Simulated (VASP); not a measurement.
Crystal: LiZr2Mo.

```xyz
4
Lattice="4.0037 0.0000 0.0000 -2.0018 3.4673 0.0000 0.0000 0.0000 5.1431" Properties=species:S:1:pos:R:3 pbc="T T T"
Li    0.0000    0.0000    0.0000
Zr    0.0000    2.3115    0.0000
Zr    2.0018    1.1558    0.0000
Mo    0.0000    0.0000    2.5715
```

The cell was generated, and may not be a known phase.

```yaml
Program: VASP 6.6.1
Task: relaxation of cell and atoms
Functional: PBE
Potentials_or_basis: VASP PAW PBE potentials, release 64 (Li_sv, Zr_sv, Mo_sv)
Cutoff: 600 eV
k_mesh: 6 × 6 × 4
Occupations: gaussian, width 0.1 eV
Spin: no spin polarisation
```

At the start: pressure 20.4 GPa; volume 17.85 Å³/atom.

How do energy, volume and symmetry change on relaxing?

Over 5 steps the energy falls by 965.8 meV/atom and the volume is 19.97 Å³/atom (+11.9 %); space group P6/mmm (No. 191, to 0.1 Å) before and after.

Step by step:
| step | energy change (eV) | largest force (eV/Å) | pressure (GPa) | volume (Å³) |
| --- | --- | --- | --- | --- |
| 1 | 0.0000 | 0.0000 | 20.43 | 71.39 |
| 2 | -3.4017 | 0.0000 | -9.17 | 93.93 |
| 3 | -3.5156 | 0.0000 | -6.21 | 89.28 |
| 4 | -3.8623 | 0.0000 | -0.51 | 80.32 |
| 5 | -3.8633 | 0.0000 | -0.13 | 79.90 |

Final structure:
```yaml
crystal:
  lattice:
    - [4.68291, 0.00000, 0.00000]
    - [-2.34146, 4.05552, 0.00000]
    - [0.00000, 0.00000, 4.20703]
  atoms:
    - { symbol: Li, position: [0.00000, 0.00000, 0.00000] }
    - { symbol: Zr, position: [0.33333, 0.66667, 0.00000] }
    - { symbol: Zr, position: [0.66667, 0.33333, 0.00000] }
    - { symbol: Mo, position: [0.00000, 0.00000, 0.50000] }
```

Caveat: the cutoff is under 1.25 times the usual one of these potentials, so pressure, stress and relaxed cells hold a basis-set (Pulay) error; a cell axis changed by over 15 % at a fixed basis, so the end point is rough.

The PBE cell relaxation behind this (4 atoms in its input) took 3.9 min (wall time) on one MPI rank of Intel Xeon Platinum 8259CL (Skylake/Cascade Lake). Launch command: `mpirun -np 1 vasp_std > vasp.out`. The host was shared with other jobs.
